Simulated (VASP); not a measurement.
Here is a VASP 6.6.1 calculation.

The input INCAR:

```
PREC = Accurate
ENCUT = 520
EDIFF = 1E-7
ISMEAR = 0
SIGMA = 0.15
LREAL = False
LASPH = True
NELM = 60
ALGO = Fast
ISIF = 2
LWAVE = False
LCHARG = True
GGA = PS
LELF = True
LVHAR = True
NBANDS = 18
```

File KPOINTS:

```
Automatic mesh
0
Gamma
  12 12 10
```

POSCAR

```
PtSe2
1.0
    3.7240006046      0.0000000000      0.0000000000
   -1.8620003023      3.0799505666      0.0000000000
    0.0000000000      0.0000000000      5.0620000000
Pt Se
1 2
Direct
    0.0000000000      0.0000000000      0.0000000000
    0.3333333333      0.6666666667      0.2500000000
    0.6666666667      0.3333333333      0.7500000000
```

Potentials or basis: VASP PAW PBE potentials, release 64 (Pt, Se).

Run with:

```sh
$ cat potpaw_PBE.64/Pt/POTCAR potpaw_PBE.64/Se/POTCAR > POTCAR
$ mpirun -np 1 vasp_std > vasp.out
```

Problem. Predict the largest force.

Solution. 1.023 eV/Å.

Problem. What does it give for the pressure?

Solution. 10.4 GPa.

Problem. Predict the band gap on the k mesh.

Solution. Zero (bands 11 and 12 overlap by 0.47 eV).

Stress tensor (GPa, compression positive):
```
 8.13  0.00  0.00
 0.00 16.39  3.32
 0.00  3.32  6.76
```

Caveat: the cell differs from its parent crystal (strain -0.0450 x Voigt [0, 1, 0, 0, 0, 0]); the stress differs along the axes, from 7 to 16 GPa; the PAW data sets were made with another functional, which shifts forces and pressure a little; spin-orbit coupling is left out, which moves the levels of the heavy elements.

Timing: the PBEsol single point behind this (3 atoms in its input) took 10 min (wall time) on one MPI rank of virtual AMD Turin. The host was shared, so the time is rough.
